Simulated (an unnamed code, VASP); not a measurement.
# One calculation of TiO2, two programs

```
CELL_PARAMETERS angstrom
2.69926 -2.69933 -0.02014
2.69926 2.69933 -0.02014
-2.66264 0.00000 4.90986
ATOMIC_POSITIONS crystal
Ti 0.12501 0.87499 0.25000
Ti 0.87499 0.12501 0.75000
O 0.33022 0.08025 0.66046
O 0.66978 0.91975 0.33954
O 0.91975 0.66978 0.83954
O 0.08025 0.33022 0.16046
```

Alike in both runs: functional PBE; k mesh 6 × 6 × 6; occupations gaussian, width 0.02 eV; no spin polarisation; Hubbard terms Ti d U = 4.0 eV.

The unnamed code relaxed the structure, and its values are those at the end. VASP's run is a single point on that final structure, the one shown.

|  | VASP | unnamed code |
| --- | --- | --- |
| version | VASP 6.6.1 | unnamed code |
| potentials or method | VASP PAW PBE potentials, release 64 (Ti_sv, O) | scalar-relativistic, plane waves, PAW |
| plane-wave cutoff (eV) | 520 | 520 |
| valence electrons in the cell | 48 | 48 |

The unnamed code gave:

* gap on the k mesh at the Fermi level (eV): 2.69
* least direct gap on the mesh (eV): 2.92
* pressure (GPa): 0.0
* rms of the force components (eV/Å): 0.000

Problem. What did VASP give for the same quantities?

Solution. gap on the k mesh at the Fermi level (eV): 2.72; least direct gap on the mesh (eV): 2.97; pressure (GPa): 4.2; rms of the force components (eV/Å): 0.072.

The programs project onto different local orbitals, so the same U acts differently, and such runs can settle in different states.

Time and hardware:

- unnamed code: 43 s of wall time on 4 threads of an Arm Neoverse N1, started by `dft run input.yaml --threads 4 --pin off --max-ram 8192MiB --backend cpu --events-out ev --progress --plain --runs-dir out`.

Each time is that of a single run on a shared host, so it is rough. The unnamed code's time covers its whole relaxation, of 6 steps. The unnamed code was a development build.
